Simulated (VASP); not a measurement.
Input of a VASP 6.6.1 run:

File INCAR:

```
ALGO     = Normal         # electronic algorithm
EDIFF    = 1E-6           # SCF threshold, eV
ENCUT    = 520            # plane-wave cutoff, eV
GGA      = PE             # functional
GGA_COMPAT= F            
ISIF     = 2              # what is computed and relaxed
ISMEAR   = -1             # smearing method
LASPH    = T              # aspherical terms in the spheres
LCHARG   = T              # write CHGCAR
LELF     = T              # ELF
LREAL    = F              # projectors in reciprocal space
LVHAR    = T            
LWAVE    = F              # write WAVECAR
NBANDS   = 122            # bands
NELECT   = 210.0        
NELM     = 120            # most SCF steps
PREC     = Accurate       # precision mode
SIGMA    = 0.01           # smearing width, eV
```

Contents of KPOINTS:

```
k-points
0
Gamma
  1 1 1
```

File POSCAR:

```
Sn8HO16
1.0
    4.8274600300      4.8274600300      0.0000000000
   -4.8274600300      4.8274600300      0.0000000000
    0.0000000000      0.0000000000      6.4759066800
Sn O H
8 16 1
Direct
    0.0017807449      0.4935862683      0.2566630316
    0.5027033739      0.0070465085      0.2633960041
   -0.0231911099     -0.0084169077      0.0052145975
    0.5082913017      0.5086963663      0.0052113908
    0.0018121429      0.4935813534      0.7537790641
    0.5026465212      0.0070298602      0.7470260454
    0.0017662830     -0.0071206368      0.5052120882
    0.5007788166      0.5084418451      0.5052174290
    0.0191686841      0.8001065718      0.2503866389
    0.5164829299      0.3109927028      0.2564059410
   -0.0208654516      0.1879789465      0.2559857776
    0.4799771401      0.7036654374      0.2515240115
    0.2901322856      0.0595599608      0.0052163637
    0.8113809662      0.5176996976      0.0052056189
    0.2019661186      0.4525316331      0.0052334577
    0.6771422124     -0.0141095860      0.0051934336
    0.0192347772      0.8001107376      0.7600592661
    0.5164059199      0.3109780438      0.7540300499
   -0.0207986197      0.1879826972      0.7544553871
    0.4799257112      0.7036573896      0.7589088950
    0.3055071393      0.0148392848      0.5051931472
    0.8057656203      0.5177514682      0.5052316945
    0.1961075149      0.4872795076      0.5052042733
    0.6982645183     -0.0192456633      0.5052297220
    0.2672422940      0.2072123583      0.0052067371
```

Potentials or basis: VASP PAW PBE potentials, release 64 (Sn_d, O, H).

The run is started by

```bash
$ cat potpaw_PBE.64/Sn_d/POTCAR potpaw_PBE.64/O/POTCAR potpaw_PBE.64/H/POTCAR > POTCAR
$ mpirun -np 1 vasp_gam > vasp.out
```

Task: What does it give for the largest force?

Result: 0.100 eV/Å.

Forces on the atoms (eV/Å):
```
Sn  -0.001 -0.001 -0.002
Sn  -0.005 -0.005 -0.012
Sn   0.013  0.002  0.000
Sn   0.002 -0.004  0.001
Sn  -0.001  0.000  0.002
Sn  -0.005 -0.004  0.012
Sn  -0.001 -0.008  0.001
Sn   0.000  0.007  0.000
O    0.022 -0.002  0.003
O    0.006 -0.008 -0.009
O   -0.011  0.013 -0.008
O   -0.015 -0.003  0.001
O    0.060 -0.030  0.001
O   -0.011 -0.003  0.000
O    0.026 -0.009  0.000
O    0.003 -0.003  0.000
O    0.022 -0.003 -0.004
O    0.007 -0.007  0.008
O   -0.011  0.012  0.007
O   -0.015 -0.002 -0.001
O   -0.027 -0.024  0.000
O   -0.020 -0.011  0.000
O    0.016  0.015  0.000
O    0.028  0.019  0.000
H   -0.081  0.058  0.000
```

Caveat: the k points lie up to 0.97 Å⁻¹ apart, too coarse for converged energies, forces and pressures; the cell carries a net charge on a neutralising background, which shifts energy and pressure.

Time and hardware: the PBE single point behind this (25 atoms in its input) took 1.9 min (wall time) on one MPI rank of Intel Xeon 8481C. The host was shared with other jobs, which can slow a run.
